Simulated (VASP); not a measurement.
# Sn3TeO2 (P6/mmm) in VASP: further runs

The runs below take Sn3TeO2 through single point, relaxation of cell and atoms, with PBE.

Everything below comes from runs of VASP 6.6.1. Logs are shortened: lines on timing, memory, paths and dates and some standing lists are left out, and cuts for length are marked.

### 1 The cell of the first run

It takes space group P6/mmm (No. 191, hexagonal). The conventional cell has a = 7.505 Å, b = 7.505 Å, c = 3.022 Å, α = 90.00°, β = 90.00°, γ = 120.00°. Sn (site symmetry mmm) has 2 O at 2.17 Å within 2.9 Å. Te (site symmetry 6/mmm) has 2 Te at 3.02 Å and 12 Sn at 4.05 Å within 4.1 Å. O (site symmetry -6m2) has 3 Sn at 2.17 Å within 2.9 Å.

The cell was generated, and may not be a known phase.

### 2 Single point, PBE

INCAR reads:

```
SYSTEM = Sn3TeO2
PREC = Accurate
ENCUT = 520
EDIFF = 1E-7
ISMEAR = 0
SIGMA = 0.1
LREAL = .False.
LASPH = .True.
NELM = 100
ALGO = Normal
ISIF = 2
LWAVE = .False.
LCHARG = .True.
GGA = PE
LELF = .True.
LVHAR = .True.
NBANDS = 39
```

KPOINTS reads:

```
Automatic mesh
0
Gamma
  3 3 6
  0 0 0
```

POSCAR reads:

```
Sn3TeO2
1.0
    7.5048914779      0.0000000000      0.0000000000
   -3.7524457389      6.4994266725      0.0000000000
    0.0000000000      0.0000000000      3.0219446086
Sn Te O
3 1 2
Direct
    0.5000000000      0.0000000000      0.0000000000
    0.0000000000      0.5000000000      0.0000000000
    0.5000000000      0.5000000000      0.0000000000
    0.0000000000      0.0000000000      0.5000000000
    0.3333333333      0.6666666667      0.0000000000
    0.6666666667      0.3333333333      0.0000000000
```

Potentials or basis: VASP PAW PBE potentials, release 64 (Sn_d, Te, O).

Launch:

```
$ cat potpaw_PBE.64/Sn_d/POTCAR potpaw_PBE.64/Te/POTCAR potpaw_PBE.64/O/POTCAR > POTCAR
$ mpirun -np 1 vasp_std > vasp.out
```

OUTCAR:

```text
SYSTEM = Sn3TeO2
   PREC = Accurate
   ENCUT = 520
   EDIFF = 1E-7
   ISMEAR = 0
   LREAL = .False.
   LASPH = .True.
   NELM = 100
   ISIF = 2
   GGA = PE

 ion  position               nearest neighbor table
   1  0.500  0.000  0.000-   5 2.17   6 2.17   3 3.75   3 3.75   2 3.75   2 3.75
   2  0.000  0.500  0.000-   5 2.17   6 2.17   3 3.75   3 3.75   1 3.75   1 3.75
   3  0.500  0.500  0.000-   5 2.17   6 2.17   1 3.75   1 3.75   2 3.75   2 3.75
   4  0.000  0.000  0.500-
   5  0.333  0.667  0.000-   1 2.17   2 2.17   3 2.17
   6  0.667  0.333  0.000-   1 2.17   2 2.17   3 2.17

  LATTYP: Found a hexagonal cell.
 ALAT       =     7.5048914779
 C/A-ratio  =     0.4026633320

  Lattice vectors:

 A1 = (   7.5048914779,   0.0000000000,   0.0000000000)
 A2 = (  -3.7524457389,   6.4994266725,   0.0000000000)
 A3 = (   0.0000000000,   0.0000000000,   3.0219446086)

Analysis of symmetry for initial positions (statically):
=====================================================================
 Subroutine PRICEL returns:
 Original cell was already a primitive cell.

 Routine SETGRP: Setting up the symmetry group for a
 hexagonal supercell.

 Subroutine GETGRP returns: Found 24 space group operations
 (whereof 24 operations were pure point group operations)
 out of a pool of 24 trial point group operations.

The static configuration has the point symmetry D_6h.

Analysis of symmetry for dynamics (positions and initial velocities):
=====================================================================
 Subroutine PRICEL returns:
 Original cell was already a primitive cell.

 Routine SETGRP: Setting up the symmetry group for a
 hexagonal supercell.

 Subroutine GETGRP returns: Found 24 space group operations
 (whereof 24 operations were pure point group operations)
 out of a pool of 24 trial point group operations.

The dynamic configuration has the point symmetry D_6h.

 Subroutine INISYM returns: Found 24 space group operations
 (whereof 24 operations are pure point group operations),
 and found     1 'primitive' translations

----------------------------------------------------------------------------------------

                                     Primitive cell

  volume of cell :     147.4029

  direct lattice vectors                    reciprocal lattice vectors
     7.504891478  0.000000000  0.000000000     0.133246430  0.076929862  0.000000000
    -3.752445739  6.499426673  0.000000000     0.000000000  0.153859725  0.000000000
     0.000000000  0.000000000  3.021944609     0.000000000  0.000000000  0.330912750

  length of vectors
     7.504891478  7.504891478  3.021944609     0.153859725  0.153859725  0.330912750

  position of ions in fractional coordinates (direct lattice)
     0.500000000  0.000000000  0.000000000
     0.000000000  0.500000000  0.000000000
     0.500000000  0.500000000  0.000000000
     0.000000000  0.000000000  0.500000000
     0.333333333  0.666666667  0.000000000
     0.666666667  0.333333333  0.000000000

  ion indices of the primitive-cell ions
   primitive index   ion index
                 1           1
                 2           2
                 3           3
                 4           4
                 5           5
                 6           6

----------------------------------------------------------------------------------------

 KPOINTS: Automatic mesh

Automatic generation of k-mesh.
 Grid dimensions read from file:
 generate k-points for:    3    3    6

 Generating k-lattice:

  Cartesian coordinates                     Fractional coordinates (reciprocal lattice)
     0.044415477  0.025643287  0.000000000     0.333333333  0.000000000  0.000000000
     0.000000000  0.051286575  0.000000000     0.000000000  0.333333333  0.000000000
     0.000000000  0.000000000  0.055152125     0.000000000  0.000000000  0.166666667

  Length of vectors
     0.051286575  0.051286575  0.055152125

  Shift w.r.t. Gamma in fractional coordinates (k-lattice)
     0.000000000  0.000000000  0.000000000

 Subroutine IBZKPT returns following result:
 ===========================================

 Found     12 irreducible k-points:

 Following reciprocal coordinates:
            Coordinates               Weight
  0.000000  0.000000  0.000000      1.000000
  0.333333  0.000000  0.000000      6.000000
  0.333333  0.333333  0.000000      2.000000
  0.000000  0.000000  0.166667      2.000000
  0.333333  0.000000  0.166667     12.000000
  0.333333  0.333333  0.166667      4.000000
  0.000000  0.000000  0.333333      2.000000
  0.333333  0.000000  0.333333     12.000000
  0.333333  0.333333  0.333333      4.000000
  0.000000  0.000000  0.500000      1.000000
  0.333333  0.000000  0.500000      6.000000
  0.333333  0.333333  0.500000      2.000000
   k-points           NKPTS =     12   k-points in BZ     NKDIM =     12   number of bands    NBANDS=     39
   number of dos      NEDOS =    301   number of ions     NIONS =      6
   total plane-waves  NPLWV =  75264
   dimension x,y,z NGX =    56 NGY =   56 NGZ =   24
   dimension x,y,z NGXF=   112 NGYF=  112 NGZF=   48
   ions per type =               3   1   2
   NGX,Y,Z   is equivalent  to a cutoff of  12.40, 12.40, 13.20 a.u.
   NGXF,Y,Z  is equivalent  to a cutoff of  24.81, 24.81, 26.41 a.u.
 SYSTEM =  Sn3TeO2
   PREC   = accura    normal or accurate (medium, high low for compatibility)
   ISTART =      0    job   : 0-new  1-cont  2-samecut
   ICHARG =      2    charge: 1-file 2-atom 10-const
   ISPIN  =      1    spin polarized calculation?
   LNONCOLLINEAR =      F non collinear calculations
   LSORBIT =      F    spin-orbit coupling
   LASPH  =      T    aspherical Exc in radial PAW
   ENCUT  =  520.0 eV  38.22 Ry    6.18 a.u.  13.95 13.95  5.62*2*pi/ulx,y,z
   NELM   =    100;   NELMIN=  2; NELMDL= -5     # of ELM steps
   EDIFF  = 0.1E-06   stopping-criterion for ELM
   LREAL  =      F    real-space projection
   EDIFFG = 0.1E-05   stopping-criterion for IOM
   NSW    =      0    number of steps for IOM
   IBRION =     -1    ionic relax: 0-MD 1-quasi-New 2-CG
   NFREE  =      0    steps in history (QN), initial steepest desc. (CG)
   ISIF   =      2    stress and relaxation
   ISYM   =      2    0-nonsym 1-usesym 2-fastsym
   POTIM  = 0.5000    time-step for ionic-motion
   TEBEG  =    0.0;   TEEND  =   0.0 temperature during run
   PSTRESS=    0.0 pullay stress
   NELECT =      60.0000    total number of electrons
   NUPDOWN=      -1.0000    fix difference up-down
   EMIN   =  10.00;   EMAX   =-10.00  energy-range for DOS
   EFERMI =   0.00;   METHOD = LEGACY
   ISMEAR =     0;   SIGMA  =   0.10  broadening in eV -4-tet -1-fermi 0-gaus
   EFERMI_NEDOS =   21; number of points for ismear=-14 and -15
   IALGO  =     38    algorithm
   IMIX   =      4    mixing-type and parameters
     AMIX     =   0.40;   BMIX     =  1.00
     AMIX_MAG =   1.60;   BMIX_MAG =  1.00
  volume/ion in A,a.u.               =      24.57       165.79
  Fermi-wavevector in a.u.,A,eV,Ry     =   1.213268  2.292743 20.028024  1.472018
  Thomas-Fermi vector in A             =   2.348725
   LORBIT       =      0    0 simple, 1 ext, 2 COOP (PROOUT), +10 PAW based schemes
   GGA     = PE    functional components
   LHFCALC =     F    Hartree Fock is set to
   AEXX    =    0.0000 exact exchange contribution
   IVDW    =     0    specifies the selected vdW correction
   LEPSILON=     F    determine dielectric tensor
   LRPA    =     F    only Hartree local field effects (RPA)
 non-spin polarized calculation
 Gauss-broadening in eV      SIGMA  =   0.10
  energy-cutoff  :      520.00
  volume of cell :      147.40
 maximum number of plane-waves:      3996
 NGX is ok and might be reduce to    56

 number of electron      59.9999987 magnetization

 Free energy of the ion-electron system (eV)
  ---------------------------------------------------
  ext. energy  EPLUGINS =         0.00000000
  ---------------------------------------------------
  free energy    TOTEN  =       -27.05623367 eV

  energy without entropy =      -27.03742755  energy(sigma->0) =      -27.04683061

 E-fermi :   5.8150     XC(G=0):  -9.4499

 val. band max:        5.8149463045   @ k =   0.3333   0.0000   0.5000
 cond. band min:       5.8764994795   @ k =   0.3333   0.0000   0.1667
 fundamental gap:      0.0615531750
 Fermi energy:         5.8149876549

 k-point     1 :       0.0000    0.0000    0.0000
  band No.  band energies     occupation
      1     -16.4076      2.00000
      2     -16.1482      2.00000
      3     -16.1406      2.00000
      4     -16.1406      2.00000
      5     -15.9871      2.00000
      6     -15.9871      2.00000
[... 31 lines left out ...]
     38      12.3536      0.00000
     39      12.3536      0.00000

 k-point     2 :       0.3333    0.0000    0.0000
  band No.  band energies     occupation
      1     -16.3207      2.00000
      2     -16.1463      2.00000
      3     -16.1424      2.00000
      4     -16.1404      2.00000
      5     -16.0584      2.00000
      6     -15.9698      2.00000
[... 31 lines left out ...]
     38      12.8963      0.00000
     39      13.2157      0.00000

 k-point     3 :       0.3333    0.3333    0.0000
  band No.  band energies     occupation
      1     -16.1950      2.00000
      2     -16.1950      2.00000
      3     -16.1432      2.00000
      4     -16.1432      2.00000
      5     -16.1402      2.00000
      6     -15.9653      2.00000
[... 31 lines left out ...]
     38      13.5672      0.00000
     39      13.5791      0.00000

 k-point     4 :       0.0000    0.0000    0.1667
  band No.  band energies     occupation
      1     -16.3867      2.00000
      2     -16.0756      2.00000
      3     -16.0737      2.00000
      4     -16.0737      2.00000
      5     -15.9783      2.00000
      6     -15.9783      2.00000
[... 31 lines left out ...]
     38      11.0240      0.00000
     39      11.0240      0.00000

 k-point     5 :       0.3333    0.0000    0.1667
  band No.  band energies     occupation
      1     -16.3004      2.00000
      2     -16.0842      2.00000
      3     -16.0737      2.00000
      4     -16.0730      2.00000
      5     -16.0240      2.00000
      6     -15.9600      2.00000
[... 31 lines left out ...]
     38      11.2533      0.00000
     39      12.2432      0.00000

 k-point     6 :       0.3333    0.3333    0.1667
  band No.  band energies     occupation
      1     -16.1772      2.00000
      2     -16.1772      2.00000
      3     -16.0737      2.00000
      4     -16.0671      2.00000
      5     -16.0671      2.00000
      6     -15.9615      2.00000
[... 31 lines left out ...]
     38      11.0468      0.00000
     39      11.8776      0.00000

 k-point     7 :       0.0000    0.0000    0.3333
  band No.  band energies     occupation
      1     -16.3534      2.00000
      2     -16.0192      2.00000
      3     -16.0192      2.00000
      4     -16.0110      2.00000
      5     -16.0083      2.00000
      6     -16.0083      2.00000
[... 31 lines left out ...]
     38      11.7670      0.00000
     39      11.7670      0.00000

 k-point     8 :       0.3333    0.0000    0.3333
  band No.  band energies     occupation
      1     -16.2712      2.00000
      2     -16.0578      2.00000
      3     -16.0191      2.00000
      4     -16.0174      2.00000
      5     -16.0127      2.00000
      6     -16.0068      2.00000
[... 31 lines left out ...]
     38      11.6230      0.00000
     39      11.9586      0.00000

 k-point     9 :       0.3333    0.3333    0.3333
  band No.  band energies     occupation
      1     -16.1584      2.00000
      2     -16.1584      2.00000
      3     -16.0191      2.00000
      4     -16.0151      2.00000
      5     -16.0151      2.00000
      6     -16.0059      2.00000
[... 31 lines left out ...]
     38      11.3619      0.00000
     39      12.5070      0.00000

 k-point    10 :       0.0000    0.0000    0.5000
  band No.  band energies     occupation
      1     -16.3389      2.00000
      2     -16.0517      2.00000
      3     -16.0517      2.00000
      4     -16.0425      2.00000
      5     -15.9969      2.00000
      6     -15.9969      2.00000
[... 31 lines left out ...]
     38      11.9619      0.00000
     39      11.9619      0.00000

 k-point    11 :       0.3333    0.0000    0.5000
  band No.  band energies     occupation
      1     -16.2590      2.00000
      2     -16.0516      2.00000
      3     -16.0509      2.00000
      4     -16.0497      2.00000
      5     -16.0444      2.00000
      6     -15.9941      2.00000
[... 31 lines left out ...]
     38      11.3638      0.00000
     39      11.3660      0.00000

 k-point    12 :       0.3333    0.3333    0.5000
  band No.  band energies     occupation
      1     -16.1500      2.00000
      2     -16.1500      2.00000
      3     -16.0515      2.00000
      4     -16.0470      2.00000
      5     -16.0470      2.00000
      6     -15.9924      2.00000
[... 31 lines left out ...]
     38      11.3232      0.00000
     39      11.3232      0.00000

------------------------ aborting loop because EDIFF is reached ----------------------------------------

  FORCE on cell =-STRESS in cart. coord.  units (eV):
  Direction    XX          YY          ZZ          XY          YZ          ZX
  --------------------------------------------------------------------------------------
  -------------------------------------------------------------------------------------
  Total        0.1312866      0.1312866     -0.0913914      0.0000000      0.0000000      0.0000000
  in kB        1.4270039      1.4270039     -0.9933672      0.0000000      0.0000000      0.0000000
  external PRESSURE =       0.6202135 kB  Pullay stress =       0.0000000 kB

 VOLUME and BASIS-vectors are now :
 -----------------------------------------------------------------------------
  energy-cutoff  :      520.00
  volume of cell :      147.40
      direct lattice vectors                 reciprocal lattice vectors
     7.504891478  0.000000000  0.000000000     0.133246430  0.076929862  0.000000000
    -3.752445739  6.499426673  0.000000000     0.000000000  0.153859725  0.000000000
     0.000000000  0.000000000  3.021944609     0.000000000  0.000000000  0.330912750

 POSITION                                       TOTAL-FORCE (eV/Angst)
 -----------------------------------------------------------------------------------
      3.75245      0.00000      0.00000         0.000000      0.000000      0.000000
     -1.87622      3.24971      0.00000         0.000000      0.000000      0.000000
      1.87622      3.24971      0.00000        -0.000000      0.000000      0.000000
      0.00000      0.00000      1.51097         0.000000      0.000000      0.000000
     -0.00000      4.33295      0.00000         0.000000      0.000000      0.000000
      3.75245      2.16648      0.00000        -0.000000      0.000000     -0.000000
 -----------------------------------------------------------------------------------
    total drift:                               -0.000000      0.000000      0.000000

  FREE ENERGIE OF THE ION-ELECTRON SYSTEM (eV)
  ---------------------------------------------------
  free  energy   TOTEN  =       -27.0562336734 eV

  energy  without entropy=      -27.0374275467  energy(sigma->0) =      -27.04683061
```

Run time: 61 s. Hardware: 1 thread of Intel Xeon Platinum 8488C (Sapphire Rapids), shared host; peak memory 0.28 GiB.

Results:

| Item | Value |
| --- | --- |
| Free energy | -27.0562 eV |
| Pressure | 0.1 GPa |
| Band gap on the k mesh | zero (bands 30 and 31 overlap by 1.70 eV) |

Levels at points of the mesh, in eV from the Fermi level:
```csv
k point,band 27,band 28,band 29,band 30,band 31,band 32,band 33,band 34
"(0.00, 0.00, 0.00)",-1.82,-1.29,-1.29,1.17,1.17,1.28,1.55,3.65
"(0.00, 0.00, 0.50)",-2.21,-2.21,-1.01,-1.01,-0.46,0.52,0.52,0.90
```

Caveat: spin-orbit coupling is left out, which moves the levels of the heavy elements.

### 3 Single point, PBE

This run uses another cell than the first one, of 25.08 Å³/atom.

INCAR reads:

```
SYSTEM = Sn3TeO2
ALGO = Normal
EDIFF = 1E-6
ENCUT = 520
GGA = PE
ISIF = 2
ISMEAR = 0
LASPH = .TRUE.
LCHARG = .FALSE.
LREAL = .FALSE.
LWAVE = .FALSE.
NBANDS = 39
NELM = 80
PREC = Accurate
SIGMA = 0.1
```

KPOINTS reads:

```
k-points
0
G
  6 6 4
  0 0 0
```

Edit POSCAR of step 2 so:

```diff
@@ -2,5 +2,5 @@
 1.0
-    7.5048914779      0.0000000000      0.0000000000
-   -3.7524457389      6.4994266725      0.0000000000
-    0.0000000000      0.0000000000      3.0219446086
+    7.4421478205      0.0000000000      0.0000000000
+   -3.7210739102      6.4450890712      0.0000000000
+    0.0000000000      0.0000000000      3.1372968462
 Sn Te O
```

Potentials or basis: VASP PAW PBE potentials, release 64 (Sn_d, Te, O).

Launch:

```
$ cat potpaw_PBE.64/Sn_d/POTCAR potpaw_PBE.64/Te/POTCAR potpaw_PBE.64/O/POTCAR > POTCAR
$ mpirun -np 1 vasp_std > vasp.out
```

It took 75 s on 1 thread of Intel Xeon Platinum 8488C (Sapphire Rapids), shared host; peak memory 0.31 GiB.

It converged, with:

| Item | Value |
| --- | --- |
| Free energy | -27.2411 eV |
| Pressure | 0.1 GPa |
| Band gap on the k mesh | zero (bands 30 and 31 overlap by 2.05 eV) |

Stress tensor (GPa, compression positive):
```
 0.23  0.00  0.00
 0.00  0.23  0.00
 0.00  0.00 -0.03
```

Levels at points of the mesh, in eV from the Fermi level:
```csv
k point,band 26,band 27,band 28,band 29,band 30,band 31,band 32,band 33,band 34,band 35
"(0.00, 0.00, 0.00)",-2.29,-1.96,-1.03,-1.03,1.81,1.81,1.83,1.93,3.67,5.28
"(0.50, 0.00, 0.00)",-2.18,-2.07,-1.55,-1.30,-0.36,0.40,2.00,3.55,3.69,5.06
"(0.00, 0.00, 0.50)",-2.83,-1.73,-1.73,-0.66,-0.66,-0.11,0.62,0.62,1.06,1.06
"(0.50, 0.00, 0.50)",-2.12,-2.01,-1.24,-1.00,-0.98,-0.11,0.47,0.69,1.64,2.11
```

Caveat: the k points lie up to 0.50 Å⁻¹ apart, too coarse for converged energies and pressures of a metal; spin-orbit coupling is left out, which moves the levels of the heavy elements.

(Part 1 of 2 ends here.)

The gap in the log of VASP goes by the Fermi energy; the results here count the filled bands.